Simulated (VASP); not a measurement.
# Sc (Fd-3m) in VASP: a series of runs

Runs on Sc. Level: PBE. Tasks: single point.

Everything below comes from runs of VASP 6.6.1. Logs are shortened: lines on timing, memory, paths and dates and some standing lists are left out, and cuts for length are marked.

### Step 1. The cell of the first run

The structure is cubic, space group Fd-3m (No. 227). The conventional cell has a = 5.746 Å, b = 5.746 Å, c = 5.746 Å, α = 90.00°, β = 90.00°, γ = 90.00°. Sc (site symmetry -43m) has 4 Sc at 2.49 Å within 3.3 Å.

This isn't the form of Sc at room conditions, which is hcp.

### Step 2. Single point, PBE (23.71 Å³/atom)

INCAR

```
SYSTEM = Sc
  PREC = Accurate
  ENCUT = 520
  EDIFF = 1E-6
  ISMEAR = -1
  SIGMA = 0.08
  LREAL = .False.
  LASPH = .True.
  NELM = 100
  ALGO = Normal
  ISIF = 2
  LWAVE = .False.
  LCHARG = .True.
  GGA = PE
  LELF = .True.
  LVHAR = .True.
  NBANDS = 18
```

KPOINTS

```
Automatic mesh
0
Gamma
  12 12 12
  0 0 0
```

POSCAR

```
Sc
1.0
    0.0000000000      2.8729114087      2.8729114087
    2.8729114087      0.0000000000      2.8729114087
    2.8729114087      2.8729114087      0.0000000000
Sc
2
Direct
   -0.1250000000     -0.1250000000     -0.1250000000
    0.1250000000      0.1250000000      0.1250000000
```

Potentials or basis: VASP PAW PBE potentials, release 64 (Sc_sv).

The run is started by

```
$ cat potpaw_PBE.64/Sc_sv/POTCAR > POTCAR
$ mpirun -np 1 vasp_std > vasp.out
```

OUTCAR:

```text
SYSTEM = Sc
   PREC = Accurate
   ENCUT = 520
   EDIFF = 1E-6
   ISMEAR = -1
   LREAL = .False.
   LASPH = .True.
   NELM = 100
   ISIF = 2
   GGA = PE

 ion  position               nearest neighbor table
   1  0.875  0.875  0.875-   2 2.49   2 2.49   2 2.49   2 2.49
   2  0.125  0.125  0.125-   1 2.49   1 2.49   1 2.49   1 2.49

  LATTYP: Found a face centered cubic cell.
 ALAT       =     5.7458228174

  Lattice vectors:

 A1 = (   0.0000000000,   2.8729114087,   2.8729114087)
 A2 = (   2.8729114087,   0.0000000000,   2.8729114087)
 A3 = (   2.8729114087,   2.8729114087,   0.0000000000)

Analysis of symmetry for initial positions (statically):
=====================================================================
 Subroutine PRICEL returns:
 Original cell was already a primitive cell.

 Routine SETGRP: Setting up the symmetry group for a
 face centered cubic supercell.

 Subroutine GETGRP returns: Found 48 space group operations
 (whereof 12 operations were pure point group operations)
 out of a pool of 48 trial point group operations.

The static configuration has the point symmetry D_3d.
 The point group associated with its full space group is O_h .

Analysis of symmetry for dynamics (positions and initial velocities):
=====================================================================
 Subroutine PRICEL returns:
 Original cell was already a primitive cell.

 Routine SETGRP: Setting up the symmetry group for a
 face centered cubic supercell.

 Subroutine GETGRP returns: Found 48 space group operations
 (whereof 12 operations were pure point group operations)
 out of a pool of 48 trial point group operations.

The dynamic configuration has the point symmetry D_3d.
 The point group associated with its full space group is O_h .

 Subroutine INISYM returns: Found 48 space group operations
 (whereof 12 operations are pure point group operations),
 and found     1 'primitive' translations

----------------------------------------------------------------------------------------

                                     Primitive cell

  volume of cell :      47.4238

[... 78 lines left out ...]
 SYSTEM =  Sc
   PREC   = accura    normal or accurate (medium, high low for compatibility)
   ISTART =      0    job   : 0-new  1-cont  2-samecut
   ICHARG =      2    charge: 1-file 2-atom 10-const
   ISPIN  =      1    spin polarized calculation?
   LNONCOLLINEAR =      F non collinear calculations
   LSORBIT =      F    spin-orbit coupling
   LASPH  =      T    aspherical Exc in radial PAW
   ENCUT  =  520.0 eV  38.22 Ry    6.18 a.u.   7.55  7.55  7.55*2*pi/ulx,y,z
   NELM   =    100;   NELMIN=  2; NELMDL= -5     # of ELM steps
   EDIFF  = 0.1E-05   stopping-criterion for ELM
   LREAL  =      F    real-space projection
   EDIFFG = 0.1E-04   stopping-criterion for IOM
   NSW    =      0    number of steps for IOM
   IBRION =     -1    ionic relax: 0-MD 1-quasi-New 2-CG
   NFREE  =      0    steps in history (QN), initial steepest desc. (CG)
   ISIF   =      2    stress and relaxation
   ISYM   =      2    0-nonsym 1-usesym 2-fastsym
   POTIM  = 0.5000    time-step for ionic-motion
   TEBEG  =    0.0;   TEEND  =   0.0 temperature during run
   PSTRESS=    0.0 pullay stress
   NELECT =      22.0000    total number of electrons
   NUPDOWN=      -1.0000    fix difference up-down
   EMIN   =  10.00;   EMAX   =-10.00  energy-range for DOS
   EFERMI =   0.00;   METHOD = LEGACY
   ISMEAR =    -1;   SIGMA  =   0.08  broadening in eV -4-tet -1-fermi 0-gaus
   EFERMI_NEDOS =   21; number of points for ismear=-14 and -15
   IALGO  =     38    algorithm
   IMIX   =      4    mixing-type and parameters
     AMIX     =   0.40;   BMIX     =  1.00
     AMIX_MAG =   1.60;   BMIX_MAG =  1.00
  volume/ion in A,a.u.               =      23.71       160.02
  Fermi-wavevector in a.u.,A,eV,Ry     =   1.267312  2.394872 21.852035  1.606079
  Thomas-Fermi vector in A             =   2.400466
   LORBIT       =      0    0 simple, 1 ext, 2 COOP (PROOUT), +10 PAW based schemes
   GGA     = PE    functional components
   LHFCALC =     F    Hartree Fock is set to
   AEXX    =    0.0000 exact exchange contribution
   IVDW    =     0    specifies the selected vdW correction
   LEPSILON=     F    determine dielectric tensor
   LRPA    =     F    only Hartree local field effects (RPA)
 non-spin polarized calculation
  energy-cutoff  :      520.00
  volume of cell :       47.42
 maximum number of plane-waves:      1303
   NGX = 15   NGY = 15   NGZ = 15

 number of electron      22.0000003 magnetization

 Free energy of the ion-electron system (eV)
  ---------------------------------------------------
  ext. energy  EPLUGINS =         0.00000000
  ---------------------------------------------------
  free energy    TOTEN  =        -8.20912963 eV

  energy without entropy =       -8.13012175  energy(sigma->0) =       -8.16962569

 E-fermi :   3.7550     XC(G=0):  -9.8012

 val. band max:        3.7417636295   @ k =   0.4167   0.2500   0.0000
 cond. band min:       3.7570298273   @ k =  -0.3333   0.3333   0.1667
 fundamental gap:      0.0152661977
 Fermi energy:         3.7549915228

 k-point     1 :       0.0000    0.0000    0.0000
  band No.  band energies     occupation
      1     -45.9376      2.00000
      2     -45.1885      2.00000
      3     -24.8223      2.00000
      4     -24.8223      2.00000
      5     -24.8223      2.00000
      6     -23.8384      2.00000
[... 481 lines left out ...]
      5     -24.6984      2.00000
      6     -23.9665      2.00000
[... 10 lines left out ...]
     17       6.7952      0.00000
     18       7.8448      0.00000

 [... further k-points ...]

------------------------ aborting loop because EDIFF is reached ----------------------------------------

  FORCE on cell =-STRESS in cart. coord.  units (eV):
  Direction    XX          YY          ZZ          XY          YZ          ZX
  --------------------------------------------------------------------------------------
  -------------------------------------------------------------------------------------
  Total        1.7481515      1.7481515      1.7481515      0.0000000      0.0000000      0.0000000
  in kB       59.0599324     59.0599324     59.0599324      0.0000000      0.0000000      0.0000000
  external PRESSURE =      59.0599324 kB  Pullay stress =       0.0000000 kB

 VOLUME and BASIS-vectors are now :
 -----------------------------------------------------------------------------
  energy-cutoff  :      520.00
  volume of cell :       47.42
      direct lattice vectors                 reciprocal lattice vectors
     0.000000000  2.872911409  2.872911409    -0.174039477  0.174039477  0.174039477
     2.872911409  0.000000000  2.872911409     0.174039477 -0.174039477  0.174039477
     2.872911409  2.872911409  0.000000000     0.174039477  0.174039477 -0.174039477

 POSITION                                       TOTAL-FORCE (eV/Angst)
 -----------------------------------------------------------------------------------
      5.02759      5.02759      5.02759        -0.000000     -0.000000     -0.000000
      0.71823      0.71823      0.71823         0.000000      0.000000      0.000000
 -----------------------------------------------------------------------------------
    total drift:                               -0.000000      0.000000      0.000000

  FREE ENERGIE OF THE ION-ELECTRON SYSTEM (eV)
  ---------------------------------------------------
  free  energy   TOTEN  =        -8.2091296251 eV

  energy  without entropy=       -8.1301217495  energy(sigma->0) =       -8.16962569
```

Run time: 95 s. Hardware: 1 thread of Oxide Virtual Turin-like, shared host; peak memory 0.17 GiB.

What came out:

| Property | Result |
| --- | --- |
| Free energy | -8.2091 eV |
| Pressure | 5.9 GPa |
| Band gap on the k mesh | zero (bands 11 and 12 overlap by 1.07 eV) |

Caveat: the cell stands under pressure.

### Step 3. Single point, PBE (26.50 Å³/atom)

This run uses another cell than the first one, of 26.50 Å³/atom.

INCAR

```
SYSTEM = Sc
ALGO = Normal
EDIFF = 1E-7
ENCUT = 520
GGA = PE
ISIF = 2
ISMEAR = -1
LASPH = .True.
LCHARG = .False.
LREAL = .False.
LWAVE = .False.
NBANDS = 18
NELM = 60
PREC = Accurate
SIGMA = 0.08
```

KPOINTS

```
k-points
0
Gamma
  12 12 12
  0 0 0
```

POSCAR

```
Sc
1.0
    0.0000000000      2.9814243479      2.9814243479
    2.9814243479      0.0000000000      2.9814243479
    2.9814243479      2.9814243479      0.0000000000
Sc
2
Direct
   -0.1250000000     -0.1250000000     -0.1250000000
    0.1250000000      0.1250000000      0.1250000000
```

Potentials or basis: VASP PAW PBE potentials, release 64 (Sc_sv).

The run is started by

```
$ cat potpaw_PBE.64/Sc_sv/POTCAR > POTCAR
$ mpirun -np 1 vasp_std > vasp.out
```

OUTCAR:

```text
SYSTEM = Sc
   EDIFF = 1E-7
   ENCUT = 520
   GGA = PE
   ISIF = 2
   ISMEAR = -1
   LASPH = .True.
   LREAL = .False.
   NELM = 60
   PREC = Accurate

 ion  position               nearest neighbor table
   1  0.875  0.875  0.875-   2 2.58   2 2.58   2 2.58   2 2.58
   2  0.125  0.125  0.125-   1 2.58   1 2.58   1 2.58   1 2.58

  LATTYP: Found a face centered cubic cell.
 ALAT       =     5.9628486958

  Lattice vectors:

 A1 = (   0.0000000000,   2.9814243479,   2.9814243479)
 A2 = (   2.9814243479,   0.0000000000,   2.9814243479)
 A3 = (   2.9814243479,   2.9814243479,   0.0000000000)

Analysis of symmetry for initial positions (statically):
=====================================================================
 Subroutine PRICEL returns:
 Original cell was already a primitive cell.

 Routine SETGRP: Setting up the symmetry group for a
 face centered cubic supercell.

 Subroutine GETGRP returns: Found 48 space group operations
 (whereof 12 operations were pure point group operations)
 out of a pool of 48 trial point group operations.

The static configuration has the point symmetry D_3d.
 The point group associated with its full space group is O_h .

Analysis of symmetry for dynamics (positions and initial velocities):
=====================================================================
 Subroutine PRICEL returns:
 Original cell was already a primitive cell.

 Routine SETGRP: Setting up the symmetry group for a
 face centered cubic supercell.

 Subroutine GETGRP returns: Found 48 space group operations
 (whereof 12 operations were pure point group operations)
 out of a pool of 48 trial point group operations.

The dynamic configuration has the point symmetry D_3d.
 The point group associated with its full space group is O_h .

 Subroutine INISYM returns: Found 48 space group operations
 (whereof 12 operations are pure point group operations),
 and found     1 'primitive' translations

----------------------------------------------------------------------------------------

                                     Primitive cell

  volume of cell :      53.0031

  direct lattice vectors                    reciprocal lattice vectors
     0.000000000  2.981424348  2.981424348    -0.167705077  0.167705077  0.167705077
     2.981424348  0.000000000  2.981424348     0.167705077 -0.167705077  0.167705077
     2.981424348  2.981424348  0.000000000     0.167705077  0.167705077 -0.167705077

  length of vectors
     4.216370748  4.216370748  4.216370748     0.290473714  0.290473714  0.290473714

  position of ions in fractional coordinates (direct lattice)
     0.875000000  0.875000000  0.875000000
     0.125000000  0.125000000  0.125000000

  ion indices of the primitive-cell ions
   primitive index   ion index
                 1           1
                 2           2

----------------------------------------------------------------------------------------

 KPOINTS: k-points

Automatic generation of k-mesh.
 Grid dimensions read from file:
 generate k-points for:   12   12   12

 Generating k-lattice:

  Cartesian coordinates                     Fractional coordinates (reciprocal lattice)
    -0.013975423  0.013975423  0.013975423     0.083333333  0.000000000  0.000000000
     0.013975423 -0.013975423  0.013975423     0.000000000  0.083333333  0.000000000
     0.013975423  0.013975423 -0.013975423     0.000000000  0.000000000  0.083333333

  Length of vectors
     0.024206143  0.024206143  0.024206143

  Shift w.r.t. Gamma in fractional coordinates (k-lattice)
     0.000000000  0.000000000  0.000000000

 Subroutine IBZKPT returns following result:
 ===========================================

 Found     72 irreducible k-points:

 Following reciprocal coordinates:
            Coordinates               Weight
  0.000000  0.000000  0.000000      1.000000
  0.083333  0.000000  0.000000      8.000000
  0.166667  0.000000  0.000000      8.000000
  0.250000  0.000000  0.000000      8.000000
  0.333333  0.000000  0.000000      8.000000
  0.416667  0.000000  0.000000      8.000000
[... 16 lines left out ...]
  0.500000  0.166667  0.000000     24.000000
 -0.416667  0.166667  0.000000     24.000000
 [... further k-points ...]
   k-points           NKPTS =     72   k-points in BZ     NKDIM =     72   number of bands    NBANDS=     18
   number of dos      NEDOS =    301   number of ions     NIONS =      2
   total plane-waves  NPLWV =  32768
   dimension x,y,z NGX =    32 NGY =   32 NGZ =   32
   dimension x,y,z NGXF=    64 NGYF=   64 NGZF=   64
   ions per type =               2
   NGX,Y,Z   is equivalent  to a cutoff of  12.62, 12.62, 12.62 a.u.
   NGXF,Y,Z  is equivalent  to a cutoff of  25.23, 25.23, 25.23 a.u.
 SYSTEM =  Sc
   PREC   = accura    normal or accurate (medium, high low for compatibility)
   ISTART =      0    job   : 0-new  1-cont  2-samecut
   ICHARG =      2    charge: 1-file 2-atom 10-const
   ISPIN  =      1    spin polarized calculation?
   LNONCOLLINEAR =      F non collinear calculations
   LSORBIT =      F    spin-orbit coupling
   LASPH  =      T    aspherical Exc in radial PAW
   ENCUT  =  520.0 eV  38.22 Ry    6.18 a.u.   7.84  7.84  7.84*2*pi/ulx,y,z
   NELM   =     60;   NELMIN=  2; NELMDL= -5     # of ELM steps
   EDIFF  = 0.1E-06   stopping-criterion for ELM
   LREAL  =      F    real-space projection
   EDIFFG = 0.1E-05   stopping-criterion for IOM
   NSW    =      0    number of steps for IOM
   IBRION =     -1    ionic relax: 0-MD 1-quasi-New 2-CG
   NFREE  =      0    steps in history (QN), initial steepest desc. (CG)
   ISIF   =      2    stress and relaxation
   ISYM   =      2    0-nonsym 1-usesym 2-fastsym
   POTIM  = 0.5000    time-step for ionic-motion
   TEBEG  =    0.0;   TEEND  =   0.0 temperature during run
   PSTRESS=    0.0 pullay stress
   NELECT =      22.0000    total number of electrons
   NUPDOWN=      -1.0000    fix difference up-down
   EMIN   =  10.00;   EMAX   =-10.00  energy-range for DOS
   EFERMI =   0.00;   METHOD = LEGACY
   ISMEAR =    -1;   SIGMA  =   0.08  broadening in eV -4-tet -1-fermi 0-gaus
   EFERMI_NEDOS =   21; number of points for ismear=-14 and -15
   IALGO  =     38    algorithm
   IMIX   =      4    mixing-type and parameters
     AMIX     =   0.40;   BMIX     =  1.00
     AMIX_MAG =   1.60;   BMIX_MAG =  1.00
  volume/ion in A,a.u.               =      26.50       178.84
  Fermi-wavevector in a.u.,A,eV,Ry     =   1.221186  2.307708 20.290314  1.491296
  Thomas-Fermi vector in A             =   2.356377
   LORBIT       =      0    0 simple, 1 ext, 2 COOP (PROOUT), +10 PAW based schemes
   GGA     = PE    functional components
   LHFCALC =     F    Hartree Fock is set to
   AEXX    =    0.0000 exact exchange contribution
   IVDW    =     0    specifies the selected vdW correction
   LEPSILON=     F    determine dielectric tensor
   LRPA    =     F    only Hartree local field effects (RPA)
 non-spin polarized calculation
  energy-cutoff  :      520.00
  volume of cell :       53.00
 maximum number of plane-waves:      1458
   NGX = 15   NGY = 15   NGZ = 15

 number of electron      22.0000007 magnetization

 Free energy of the ion-electron system (eV)
  ---------------------------------------------------
  ext. energy  EPLUGINS =         0.00000000
  ---------------------------------------------------
  free energy    TOTEN  =        -8.38413894 eV

  energy without entropy =       -8.29572333  energy(sigma->0) =       -8.33993113

 E-fermi :   3.0596     XC(G=0):  -9.3675

 val. band max:        3.0486414570   @ k =   0.4167   0.3333   0.0833
 cond. band min:       3.0942088270   @ k =   0.4167   0.2500   0.0833
 fundamental gap:      0.0455673700
 Fermi energy:         3.0595748277

 k-point     1 :       0.0000    0.0000    0.0000
  band No.  band energies     occupation
      1     -46.6322      2.00000
      2     -46.1074      2.00000
      3     -25.4864      2.00000
      4     -25.4864      2.00000
      5     -25.4864      2.00000
      6     -24.7275      2.00000
[... 10 lines left out ...]
     17       5.1109      0.00000
     18       7.5298      0.00000
[... 463 lines left out ...]
 k-point    24 :      -0.4167    0.1667    0.0000
  band No.  band energies     occupation
      1     -46.4818      2.00000
      2     -46.2623      2.00000
      3     -25.6607      2.00000
      4     -25.6006      2.00000
      5     -25.3872      2.00000
      6     -24.8351      2.00000
[... 10 lines left out ...]
     17       5.8319      0.00000
     18       6.7982      0.00000

 [... further k-points ...]

------------------------ aborting loop because EDIFF is reached ----------------------------------------

  FORCE on cell =-STRESS in cart. coord.  units (eV):
  Direction    XX          YY          ZZ          XY          YZ          ZX
  --------------------------------------------------------------------------------------
  -------------------------------------------------------------------------------------
  Total        1.3536064      1.3536064      1.3536064     -0.0000000      0.0000000      0.0000000
  in kB       40.9167943     40.9167943     40.9167943     -0.0000000      0.0000000      0.0000000
  external PRESSURE =      40.9167943 kB  Pullay stress =       0.0000000 kB

 VOLUME and BASIS-vectors are now :
 -----------------------------------------------------------------------------
  energy-cutoff  :      520.00
  volume of cell :       53.00
      direct lattice vectors                 reciprocal lattice vectors
     0.000000000  2.981424348  2.981424348    -0.167705077  0.167705077  0.167705077
     2.981424348  0.000000000  2.981424348     0.167705077 -0.167705077  0.167705077
     2.981424348  2.981424348  0.000000000     0.167705077  0.167705077 -0.167705077

 POSITION                                       TOTAL-FORCE (eV/Angst)
 -----------------------------------------------------------------------------------
      5.21749      5.21749      5.21749         0.000000     -0.000000      0.000000
      0.74536      0.74536      0.74536        -0.000000      0.000000     -0.000000
 -----------------------------------------------------------------------------------
    total drift:                                0.000000      0.000000     -0.000000

  FREE ENERGIE OF THE ION-ELECTRON SYSTEM (eV)
  ---------------------------------------------------
  free  energy   TOTEN  =        -8.3841389402 eV

  energy  without entropy=       -8.2957233275  energy(sigma->0) =       -8.33993113
```

stdout:

```text
POSCAR found type information on POSCAR Sc
 POSCAR found :  1 types and       2 ions
 scaLAPACK will be used
 LDA part: xc-table for (Slater+PW92), standard interpolation
 POSCAR, INCAR and KPOINTS ok, starting setup
 FFT: planning ... GRIDC
 FFT: planning ... GRID_SOFT
 FFT: planning ... GRID
 WAVECAR not read
 entering main loop
```

It took 95 s on 1 thread of Oxide Virtual Turin-like, shared host; peak memory 0.17 GiB.

What came out:

```yaml
Free_energy: -8.3841 eV
Pressure: 4.1 GPa
Band_gap_on_the_k_mesh: zero (bands 11 and 12 overlap by 0.78 eV)
```

Levels at points of the mesh, in eV from the Fermi level:
```csv
k point,band 9,band 10,band 11,band 12,band 13,band 14
"(0.00, 0.00, 0.00)",-4.41,-0.20,-0.20,0.37,0.37,0.37
"(0.50, 0.00, 0.00)",-1.58,-1.22,-0.23,-0.23,0.43,0.43
"(0.50, 0.50, 0.00)",-1.49,-1.49,0.46,0.46,0.55,0.55
```

Caveat: the cell stands under pressure.

(Part 1 of 2 ends here.)

The gap in the log of VASP goes by the Fermi energy; the results here count the filled bands.